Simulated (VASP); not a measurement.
Write the native input for VASP 6.6.1 that does the following.

```yaml
Task: single point
Functional: PBE
Potentials_or_basis: VASP PAW PBE potentials, release 64 (Ca_sv, B)
Cutoff: 520 eV
k_mesh: 2 × 4 × 4
Occupations: gaussian, width 0.05 eV
Spin: no spin polarisation
Dipole_correction: no
Further_INCAR_settings: ALGO = Normal; EDIFF = 1e-06; NBANDS = 41
```

The structure of CaB6 lies in POSCAR:

```
CaB6
1.0
    8.2940071454      0.0000000000      0.0000000000
    0.0000000000      4.1470035727      0.0000000000
    0.0000000000      0.0000000000      4.1470035727
Ca B
2 12
Direct
   -0.0030866865     -0.0074046235      0.0619215767
    0.4975934946      0.0121967582     -0.0541019548
    0.0941446018      0.4657702763      0.5122023559
    0.4081893035      0.4800234591      0.4868167979
    0.2495593461      0.4984953506      0.1810490362
    0.2579132092      0.4862096125      0.7810574414
    0.2582155962      0.1937912485      0.4784490694
    0.2541289106      0.7755592547      0.4894567763
    0.6029724731      0.5223957400      0.4655879760
    0.8924516064      0.5079809947      0.5150595997
    0.7605115223      0.5047861578      0.1959634193
    0.7428686631      0.4874121675      0.8203130141
    0.7458221209      0.2246373758      0.5257186211
    0.7535888130      0.8351719354      0.5193337701
```

These files were run (other wordings do the same):

INCAR

```
SYSTEM = CaB6
PREC     = Accurate       ! precision mode
ENCUT    = 520            ! plane-wave cutoff, eV
EDIFF    = 1E-6           ! SCF threshold, eV
ISMEAR   = 0              ! smearing method
SIGMA    = 0.05           ! smearing width, eV
LREAL    = .FALSE.        ! projectors in reciprocal space
LASPH    = .TRUE.         ! aspherical terms in the spheres
NELM     = 100            ! most SCF steps
ALGO     = Normal         ! electronic algorithm
ISIF     = 2              ! what is computed and relaxed
LWAVE    = .FALSE.        ! write WAVECAR
LCHARG   = .FALSE.        ! write CHGCAR
GGA      = PE             ! functional
NBANDS   = 41             ! bands
```

KPOINTS

```
Automatic mesh
0
G
  2 4 4
  0 0 0
```

Potentials or basis: VASP PAW PBE potentials, release 64 (Ca_sv, B).

The run is started by

```sh
$ cat potpaw_PBE.64/Ca_sv/POTCAR potpaw_PBE.64/B/POTCAR > POTCAR
$ mpirun -np 1 vasp_std > vasp.out
```

Results of the run:

```json
{"Pressure": "0.9 GPa", "Largest force": "3.308 eV/Å", "Band gap on the k mesh": "zero (bands 28 and 29 overlap by 0.01 eV)"}
```

Caveat: the k points lie up to 0.38 Å⁻¹ apart; the atoms stand as in a frame of molecular dynamics; forces of over 1 eV/Å act on the atoms, so gaps and moduli don't describe the material at rest.

Wall time 2.3 min on 1 thread of Intel Xeon 8481C, on a shared host, peak memory 0.29 GiB.
